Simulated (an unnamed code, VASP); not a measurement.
## CdH2O2 in VASP and in the unnamed code

```
CELL_PARAMETERS angstrom
3.40559 0.00000 0.00000
-1.70280 2.94933 0.00000
0.00000 0.00000 4.94757
ATOMIC_POSITIONS crystal
Cd 0.00000 0.00000 0.00000
H 0.66667 0.33333 0.55096
H 0.33333 0.66667 0.44904
O 0.66667 0.33333 0.75937
O 0.33333 0.66667 0.24063
```

Alike in both runs: task single point; functional PBEsol; k mesh 12 × 12 × 8; occupations gaussian, width 0.05 eV; no spin polarisation.

|  | VASP | unnamed code |
| --- | --- | --- |
| version | VASP 6.6.1 | unnamed code |
| potentials or method | VASP PAW PBE potentials, release 64 (Cd, H, O) | scalar-relativistic, plane waves, PAW |
| plane-wave cutoff (eV) | 520 | 420 |
| valence electrons in the cell | 26 | 34 |

|  | VASP | unnamed code | unnamed code less VASP |
| --- | --- | --- | --- |
| gap on the k mesh at the Fermi level (eV) | 1.46 | 1.48 | +0.015 |
| least direct gap on the mesh (eV) | 1.67 | 1.69 | +0.014 |
| pressure (GPa) | -3.6 | -4.5 | -0.83 |
| traceless stress, the component that is largest in VASP (GPa) | -13.05 | -13.28 | -0.230 |
| rms of the force components (eV/Å) | 0.954 | 0.981 | +0.0265 |

VASP's potentials were made for PBE, not for PBEsol. Atom by atom the forces differ by 0.035 eV/Å (rms over components). The functional is the same, so the differences come from potentials, cutoffs and numerics. VASP's potentials hold 26 valence electrons a cell and the unnamed code's 34, so a difference there can come from the potentials and not from the codes.
